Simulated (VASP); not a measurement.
# CdTeH2 in VASP: notebook

Runs on CdTeH2. Level: PBE+D3(BJ). Tasks: single point.

All numbers are computed with VASP 6.6.1; they aren't measurements. Logs are shortened: lines on timing, memory, paths and dates and some standing lists are left out, and cuts for length are marked.

## (1) The cell of the first run

The cell holds a slab with vacuum, 4 atoms: a = 4.680 Å, b = 4.680 Å, c = 18.530 Å, α = 90.00°, β = 90.00°, γ = 120.00°.

## (2) Single point, PBE+D3(BJ)

The input, INCAR:

```
SYSTEM = CdTeH2
PREC = Accurate
ENCUT = 400
EDIFF = 1E-6
ISMEAR = 0
SIGMA = 0.05
LREAL = .False.
LASPH = .True.
NELM = 120
ALGO = Normal
ISIF = 2
LWAVE = .False.
LCHARG = .False.
LDIPOL = .True.
IDIPOL = 3
DIPOL = 0.5 0.5 0.249
GGA = PE
IVDW = 12
NBANDS = 18
GGA_COMPAT = .False.
NELMDL = -8
```

The input, KPOINTS:

```
Automatic mesh
0
Gamma
  6 6 1
  0 0 0
```

The input, POSCAR:

```
CdTeH2
1.0
    4.6795477151      0.0000000000      0.0000000000
   -2.3397738575      4.0526071995      0.0000000000
    0.0000000000      0.0000000000     18.5299487853
Cd Te H
1 1 2
Direct
    0.3333333333      0.6666666667      0.2444663414
    0.6666666667      0.3333333333      0.2158667596
   -0.0728543344      0.0728543344      0.2687513518
    0.0728543344     -0.0728543344      0.2687513518
```

Potentials or basis: VASP PAW PBE potentials, release 64 (Cd, Te, H).

The run is started by

```bash
> cat potpaw_PBE.64/Cd/POTCAR potpaw_PBE.64/Te/POTCAR potpaw_PBE.64/H/POTCAR > POTCAR
> mpirun -np 1 vasp_std > vasp.out
```

OUTCAR:

```text
SYSTEM = CdTeH2
   PREC = Accurate
   ENCUT = 400
   EDIFF = 1E-6
   ISMEAR = 0
   LREAL = .False.
   LASPH = .True.
   NELM = 120
   ISIF = 2
   GGA = PE
   IVDW = 12
   NELMDL = -8
 IVDW          = 12

 ion  position               nearest neighbor table
   1  0.333  0.667  0.244-   4 2.16   2 2.75   2 2.75   2 2.75
   2  0.667  0.333  0.216-   1 2.75   1 2.75   1 2.75
   3  0.927  0.073  0.269-
   4  0.073  0.927  0.269-   1 2.16

  LATTYP: Found a hexagonal cell.
 ALAT       =     4.6795477151
 C/A-ratio  =     3.9597734468

  Lattice vectors:

 A1 = (   4.6795477151,   0.0000000000,   0.0000000000)
 A2 = (  -2.3397738575,   4.0526071995,   0.0000000000)
 A3 = (   0.0000000000,   0.0000000000,  18.5299487853)

Analysis of symmetry for initial positions (statically):
=====================================================================
 Subroutine PRICEL returns:
 Original cell was already a primitive cell.

 Routine SETGRP: Setting up the symmetry group for a
 hexagonal supercell.

 Subroutine GETGRP returns: Found  2 space group operations
 (whereof  2 operations were pure point group operations)
 out of a pool of 24 trial point group operations.

The static configuration has the point symmetry C_1h.

Analysis of symmetry for dynamics (positions and initial velocities):
=====================================================================
 Subroutine PRICEL returns:
 Original cell was already a primitive cell.

 Routine SETGRP: Setting up the symmetry group for a
 hexagonal supercell.

 Subroutine GETGRP returns: Found  2 space group operations
 (whereof  2 operations were pure point group operations)
 out of a pool of 24 trial point group operations.

The dynamic configuration has the point symmetry C_1h.

 Subroutine INISYM returns: Found  2 space group operations
 (whereof  2 operations are pure point group operations),
 and found     1 'primitive' translations

----------------------------------------------------------------------------------------

                                     Primitive cell

  volume of cell :     351.4088

  direct lattice vectors                    reciprocal lattice vectors
     4.679547715  0.000000000  0.000000000     0.213695866  0.123377366  0.000000000
    -2.339773857  4.052607199  0.000000000     0.000000000  0.246754731  0.000000000
     0.000000000  0.000000000 18.529948785     0.000000000  0.000000000  0.053966690

  length of vectors
     4.679547715  4.679547715 18.529948785     0.246754731  0.246754731  0.053966690

  position of ions in fractional coordinates (direct lattice)
     0.333333333  0.666666667  0.244466341
     0.666666667  0.333333333  0.215866760
     0.927145666  0.072854334  0.268751352
     0.072854334  0.927145666  0.268751352

  ion indices of the primitive-cell ions
   primitive index   ion index
                 1           1
                 2           2
                 3           3
                 4           4

----------------------------------------------------------------------------------------

 KPOINTS: Automatic mesh

Automatic generation of k-mesh.
 Grid dimensions read from file:
 generate k-points for:    6    6    1

 Generating k-lattice:

  Cartesian coordinates                     Fractional coordinates (reciprocal lattice)
     0.035615978  0.020562894  0.000000000     0.166666667 -0.000000000  0.000000000
     0.000000000  0.041125789  0.000000000     0.000000000  0.166666667  0.000000000
     0.000000000  0.000000000  0.053966690     0.000000000  0.000000000  1.000000000

  Length of vectors
     0.041125789  0.041125789  0.053966690

  Shift w.r.t. Gamma in fractional coordinates (k-lattice)
     0.000000000  0.000000000  0.000000000

 Subroutine IBZKPT returns following result:
 ===========================================

 Found     13 irreducible k-points:

 Following reciprocal coordinates:
            Coordinates               Weight
  0.000000  0.000000  0.000000      1.000000
  0.166667 -0.000000  0.000000      4.000000
 -0.166667  0.166667  0.000000      2.000000
  0.333333 -0.000000  0.000000      4.000000
 -0.333333  0.333333  0.000000      2.000000
  0.500000  0.000000  0.000000      2.000000
  0.500000  0.500000  0.000000      1.000000
  0.166667  0.166667  0.000000      2.000000
 -0.166667  0.333333  0.000000      4.000000
  0.333333  0.166667  0.000000      4.000000
 -0.166667  0.500000  0.000000      4.000000
  0.500000  0.333333  0.000000      4.000000
  0.333333  0.333333  0.000000      2.000000
   k-points           NKPTS =     13   k-points in BZ     NKDIM =     13   number of bands    NBANDS=     18
   number of dos      NEDOS =    301   number of ions     NIONS =      4
   total plane-waves  NPLWV = 129024
   dimension x,y,z NGX =    32 NGY =   32 NGZ =  126
   dimension x,y,z NGXF=    64 NGYF=   64 NGZF=  252
   ions per type =               1   1   2
   NGX,Y,Z   is equivalent  to a cutoff of  11.37, 11.37, 11.30 a.u.
   NGXF,Y,Z  is equivalent  to a cutoff of  22.74, 22.74, 22.61 a.u.
 SYSTEM =  CdTeH2
   PREC   = accura    normal or accurate (medium, high low for compatibility)
   ISTART =      0    job   : 0-new  1-cont  2-samecut
   ICHARG =      2    charge: 1-file 2-atom 10-const
   ISPIN  =      1    spin polarized calculation?
   LNONCOLLINEAR =      F non collinear calculations
   LSORBIT =      F    spin-orbit coupling
   LASPH  =      T    aspherical Exc in radial PAW
   ENCUT  =  400.0 eV  29.40 Ry    5.42 a.u.   7.63  7.63 30.22*2*pi/ulx,y,z
   NELM   =    120;   NELMIN=  2; NELMDL= -8     # of ELM steps
   EDIFF  = 0.1E-05   stopping-criterion for ELM
   LREAL  =      F    real-space projection
   EDIFFG = 0.1E-04   stopping-criterion for IOM
   NSW    =      0    number of steps for IOM
   IBRION =     -1    ionic relax: 0-MD 1-quasi-New 2-CG
   NFREE  =      0    steps in history (QN), initial steepest desc. (CG)
   ISIF   =      2    stress and relaxation
   ISYM   =      2    0-nonsym 1-usesym 2-fastsym
   POTIM  = 0.5000    time-step for ionic-motion
   TEBEG  =    0.0;   TEEND  =   0.0 temperature during run
   PSTRESS=    0.0 pullay stress
   NELECT =      20.0000    total number of electrons
   NUPDOWN=      -1.0000    fix difference up-down
   EMIN   =  10.00;   EMAX   =-10.00  energy-range for DOS
   EFERMI =   0.00;   METHOD = LEGACY
   ISMEAR =     0;   SIGMA  =   0.05  broadening in eV -4-tet -1-fermi 0-gaus
   EFERMI_NEDOS =   21; number of points for ismear=-14 and -15
   IALGO  =     38    algorithm
   IMIX   =      4    mixing-type and parameters
     AMIX     =   0.40;   BMIX     =  1.00
     AMIX_MAG =   1.60;   BMIX_MAG =  1.00
  volume/ion in A,a.u.               =      87.85       592.86
  Fermi-wavevector in a.u.,A,eV,Ry     =   0.629720  1.189998  5.395348  0.396547
  Thomas-Fermi vector in A             =   1.692106
   LORBIT       =      0    0 simple, 1 ext, 2 COOP (PROOUT), +10 PAW based schemes
   GGA     = PE    functional components
   LHFCALC =     F    Hartree Fock is set to
   AEXX    =    0.0000 exact exchange contribution
   IVDW    =    12    specifies the selected vdW correction
   LEPSILON=     F    determine dielectric tensor
   LRPA    =     F    only Hartree local field effects (RPA)
 non-spin polarized calculation
 Gauss-broadening in eV      SIGMA  =   0.05
  energy-cutoff  :      400.00
  volume of cell :      351.41
 maximum number of plane-waves:      6399
 NGX is ok and might be reduce to    32
   NGX = 15   NGY = 15   NGZ = 61

 dipolmoment           0.000000      0.000000      0.000001 electrons x Angstroem

 number of electron      20.0000008 magnetization

 dipolmoment           0.000000      0.000000     -0.071550 electrons x Angstroem

 Free energy of the ion-electron system (eV)
  ---------------------------------------------------
  ext. energy  EPLUGINS =         0.00000000
  ---------------------------------------------------
  free energy    TOTEN  =        -9.07759635 eV

  energy without entropy =       -9.07759635  energy(sigma->0) =       -9.07759635

 E-fermi :  -3.0989     XC(G=0):  -2.4299

 val. band max:       -3.3741564513   @ k =   0.3333   0.3333   0.0000
 cond. band min:      -2.1098195026   @ k =  -0.1667   0.1667   0.0000
 fundamental gap:      1.2643369487
 Fermi energy:        -3.0988831719

 k-point     1 :       0.0000    0.0000    0.0000
  band No.  band energies     occupation
      1     -14.6902      2.00000
      2     -12.0661      2.00000
      3     -11.9666      2.00000
      4     -11.6829      2.00000
      5     -11.6822      2.00000
      6     -11.5097      2.00000
[... 10 lines left out ...]
     17       2.3371      0.00000
     18       3.3132      0.00000

 k-point     2 :       0.1667   -0.0000    0.0000
  band No.  band energies     occupation
      1     -14.5595      2.00000
      2     -12.0577      2.00000
      3     -11.9677      2.00000
      4     -11.6972      2.00000
      5     -11.6835      2.00000
      6     -11.4870      2.00000
[... 10 lines left out ...]
     17       2.5344      0.00000
     18       3.5404      0.00000

 k-point     3 :      -0.1667    0.1667    0.0000
  band No.  band energies     occupation
      1     -14.5603      2.00000
      2     -12.1047      2.00000
      3     -11.9332      2.00000
      4     -11.6966      2.00000
      5     -11.6834      2.00000
      6     -11.4953      2.00000
[... 10 lines left out ...]
     17       2.2789      0.00000
     18       3.5113      0.00000

 k-point     4 :       0.3333   -0.0000    0.0000
  band No.  band energies     occupation
      1     -14.2820      2.00000
      2     -12.0020      2.00000
      3     -11.8969      2.00000
      4     -11.7203      2.00000
      5     -11.6826      2.00000
      6     -11.4794      2.00000
[... 10 lines left out ...]
     17       3.4906      0.00000
     18       4.0963      0.00000

 k-point     5 :      -0.3333    0.3333    0.0000
  band No.  band energies     occupation
      1     -14.2951      2.00000
      2     -12.0377      2.00000
      3     -11.8648      2.00000
      4     -11.7208      2.00000
      5     -11.6842      2.00000
      6     -11.5048      2.00000
[... 10 lines left out ...]
     17       3.0795      0.00000
     18       3.9774      0.00000

 k-point     6 :       0.5000    0.0000    0.0000
  band No.  band energies     occupation
      1     -14.1384      2.00000
      2     -11.9042      2.00000
      3     -11.8200      2.00000
      4     -11.7211      2.00000
      5     -11.6792      2.00000
      6     -11.5243      2.00000
[... 10 lines left out ...]
     17       3.7190      0.00000
     18       3.8988      0.00000

 k-point     7 :       0.5000    0.5000    0.0000
  band No.  band energies     occupation
      1     -14.1669      2.00000
      2     -11.8307      2.00000
      3     -11.8305      2.00000
      4     -11.7344      2.00000
      5     -11.6829      2.00000
      6     -11.5809      2.00000
[... 10 lines left out ...]
     17       3.4747      0.00000
     18       3.7558      0.00000

 k-point     8 :       0.1667    0.1667    0.0000
  band No.  band energies     occupation
      1     -14.3566      2.00000
      2     -12.0212      2.00000
      3     -11.9172      2.00000
      4     -11.7142      2.00000
      5     -11.6840      2.00000
      6     -11.4570      2.00000
[... 10 lines left out ...]
     17       2.8668      0.00000
     18       3.8932      0.00000

 k-point     9 :      -0.1667    0.3333    0.0000
  band No.  band energies     occupation
      1     -14.3578      2.00000
      2     -12.0845      2.00000
      3     -11.8842      2.00000
      4     -11.7132      2.00000
      5     -11.6861      2.00000
      6     -11.4752      2.00000
[... 10 lines left out ...]
     17       2.9355      0.00000
     18       3.8147      0.00000

 k-point    10 :       0.3333    0.1667    0.0000
  band No.  band energies     occupation
      1     -14.1508      2.00000
      2     -11.9622      2.00000
      3     -11.8110      2.00000
      4     -11.7241      2.00000
      5     -11.6851      2.00000
      6     -11.3979      2.00000
[... 10 lines left out ...]
     17       3.6428      0.00000
     18       3.7391      0.00000

 k-point    11 :      -0.1667    0.5000    0.0000
  band No.  band energies     occupation
      1     -14.1511      2.00000
      2     -11.9691      2.00000
      3     -11.8206      2.00000
      4     -11.7242      2.00000
      5     -11.6900      2.00000
      6     -11.4128      2.00000
[... 10 lines left out ...]
     17       3.6207      0.00000
     18       3.9299      0.00000

 k-point    12 :       0.5000    0.3333    0.0000
  band No.  band energies     occupation
      1     -14.1653      2.00000
      2     -11.9475      2.00000
      3     -11.8253      2.00000
      4     -11.7257      2.00000
      5     -11.6909      2.00000
      6     -11.4337      2.00000
[... 10 lines left out ...]
     17       3.6072      0.00000
     18       3.8351      0.00000

 k-point    13 :       0.3333    0.3333    0.0000
  band No.  band energies     occupation
      1     -14.0986      2.00000
      2     -11.9306      2.00000
      3     -11.8136      2.00000
      4     -11.7205      2.00000
      5     -11.7062      2.00000
      6     -11.2444      2.00000
[... 10 lines left out ...]
     17       3.7491      0.00000
     18       4.3084      0.00000

------------------------ aborting loop because EDIFF is reached ----------------------------------------

 vacuum level on the upper side and lower side of the slab       (xc-potential included)        -0.489         0.160

 Edisp (eV)   -0.49777

 E8    (eV) :    -0.2113

  FORCE on cell =-STRESS in cart. coord.  units (eV):
  Direction    XX          YY          ZZ          XY          YZ          ZX
  --------------------------------------------------------------------------------------
  -------------------------------------------------------------------------------------
  Total      -0.23810     2.31928     0.20564     2.21476     0.09572    -0.16579
  in kB      -1.08558    10.57431     0.93759    10.09776     0.43642    -0.75590
  external pressure =        3.48 kB  Pullay stress =        0.00 kB

 VOLUME and BASIS-vectors are now :
 -----------------------------------------------------------------------------
  energy-cutoff  :      400.00
  volume of cell :      351.41
      direct lattice vectors                 reciprocal lattice vectors
     4.679547715  0.000000000  0.000000000     0.213695866  0.123377366  0.000000000
    -2.339773857  4.052607199  0.000000000     0.000000000  0.246754731  0.000000000
     0.000000000  0.000000000 18.529948785     0.000000000  0.000000000  0.053966690

 POSITION                                       TOTAL-FORCE (eV/Angst)
 -----------------------------------------------------------------------------------
     -0.00000      2.70174      4.52995         0.212254     -0.122545     -0.303134
      2.33977      1.35087      4.00000         0.072242     -0.041709     -0.301784
      4.16816      0.29525      4.97995         2.900371     -1.674530      0.274335
     -1.82839      3.75736      4.97995        -3.184867      1.838784      0.330583
 -----------------------------------------------------------------------------------
    total drift:                                0.000008     -0.000004     -0.000620

  FREE ENERGIE OF THE ION-ELECTRON SYSTEM (eV)
  ---------------------------------------------------
  free  energy   TOTEN  =        -9.5753671493 eV

  energy  without entropy=       -9.5753671493  energy(sigma->0) =       -9.57536715

 vacuum level on the upper side and lower side of the slab         1.099         1.759
```

It took 90 s on 1 thread of Intel Xeon Platinum 8488C (Sapphire Rapids), shared host; peak memory 0.38 GiB.

Results:

```yaml
Free_energy: -9.5754 eV
Largest_force: 3.692 eV/Å
Band_gap_on_the_k_mesh: 1.26 eV (least direct gap 2.10 eV)
Dispersion_energy_per_atom: -0.124 eV
```

Forces on the atoms (eV/Å):
```
Cd   0.212 -0.123 -0.303
Te   0.072 -0.042 -0.302
H    2.900 -1.675  0.274
H   -3.185  1.839  0.331
```

Caveat: spin-orbit coupling is left out, which moves the levels of the heavy elements.

(Part 1 of 2 ends here.)
